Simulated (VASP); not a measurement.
Input of a VASP 6.6.1 run:

File INCAR:

```
SYSTEM = Ta
  PREC = Accurate
  ENCUT = 500
  EDIFF = 1E-6
  ISMEAR = -1
  SIGMA = 0.05
  LREAL = .FALSE.
  LASPH = .TRUE.
  NELM = 120
  ALGO = Normal
  ISIF = 2
  LWAVE = .FALSE.
  LCHARG = .TRUE.
  GGA = PE
  LELF = .TRUE.
  LVHAR = .TRUE.
  NBANDS = 18
  GGA_COMPAT = .FALSE.
```

The input KPOINTS:

```
regular mesh
0
G
  16 16 8
  0 0 0
```

Contents of POSCAR:

```
Ta
1.0
    1.4508462525     -2.5129394233      0.0000000000
    1.4508462525      2.5129394233      0.0000000000
    0.0000000000      0.0000000000      5.1396010405
Ta
2
Direct
    0.6666666670      0.3333333330      0.2500000000
    0.3333333330      0.6666666670      0.7500000000
```

Potentials or basis: VASP PAW PBE potentials, release 64 (Ta_pv).

The run is started by

```bash
$ cat potpaw_PBE.64/Ta_pv/POTCAR > POTCAR
$ mpirun -np 1 vasp_std > vasp.out
```

**Question.** What does it give for the band gap on the k mesh?

**Answer.** Zero (bands 11 and 12 overlap by 2.21 eV).

**Question.** Estimate the pressure.

**Answer.** 0.1 GPa.

Stress tensor (GPa, compression positive):
```
 0.13  0.00  0.00
 0.00  0.13  0.00
 0.00  0.00 -0.07
```

Caveat: spin-orbit coupling is left out, which moves the levels of the heavy elements.

The PBE single point behind this (2 atoms in its input) took 1.7 min of wall time on one MPI rank of Intel Xeon 8259CL. The host was shared with other jobs.
